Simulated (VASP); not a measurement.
Input of a VASP 6.6.1 run:

File INCAR:

```
PREC = Accurate
ENCUT = 520
EDIFF = 1E-6
ISMEAR = -1
SIGMA = 0.1
LREAL = False
LASPH = True
NELM = 100
ALGO = Normal
ISIF = 2
LWAVE = False
LCHARG = False
GGA = RE
NBANDS = 10
```

Contents of KPOINTS:

```
Automatic mesh
0
Gamma
  13 13 13
```

POSCAR

```
Rb
1.0
   -2.9942212767      2.9942212767      2.9942212767
    2.9942212767     -2.9942212767      2.9942212767
    2.9942212767      2.9942212767     -2.9942212767
Rb
1
Direct
    0.0000000000      0.0000000000      0.0000000000
```

Potentials or basis: VASP PAW PBE potentials, release 64 (Rb_sv).

The run is started by

```console
$ cat potpaw_PBE.64/Rb_sv/POTCAR > POTCAR
$ mpirun -np 1 vasp_std > vasp.out
```

Estimate the pressure.

-0.2 GPa.

Estimate the band gap on the k mesh.

zero (an odd number of electrons rules out a gap without spin polarisation).

Caveat: the PAW data sets were made with another functional, which shifts forces and pressure a little.

Run time: the revPBE single point behind this took 42 s of wall time on one MPI rank of Intel Xeon (Emerald Rapids). The host was shared, so the time is rough.
